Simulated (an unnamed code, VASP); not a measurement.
**Te: VASP beside the unnamed code**

```xyz
4
Lattice="5.2240 0.0000 0.0000 -2.6120 4.5241 0.0000 0.0000 0.0000 6.2742" Properties=species:S:1:pos:R:3 pbc="T T T"
Te    0.0000    0.0000    1.5685
Te    0.0000    0.0000    4.7056
Te    0.0000    3.0161    4.7056
Te    2.6120    1.5080    1.5685
```

Alike in both runs: functional r2SCAN; k mesh 12 × 12 × 8; occupations gaussian, width 0.1 eV; no spin polarisation.

The unnamed code relaxed the structure, and its values are those at the end. VASP's run is a single point on that final structure, the one shown.

|  | VASP | unnamed code |
| --- | --- | --- |
| version | VASP 6.6.1 | unnamed code |
| potentials or method | VASP PAW PBE potentials, release 64 (Te) | scalar-relativistic, plane waves, PAW |
| plane-wave cutoff (eV) | 520 | 500 |
| valence electrons in the cell | 24 | 64 |

|  | VASP | unnamed code | unnamed code less VASP |
| --- | --- | --- | --- |
| gap on the k mesh at the Fermi level (eV) | none | none | - |
| pressure (GPa) | 0.0 | 0.0 | +0.02 |

VASP's potentials were made for PBE, not for r2SCAN. A gap of «none» marks a metal or a gap that the smearing closes. VASP's potentials hold 24 valence electrons a cell and the unnamed code's 64, so a difference there can come from the potentials and not from the codes.

Spin-orbit coupling is off throughout.
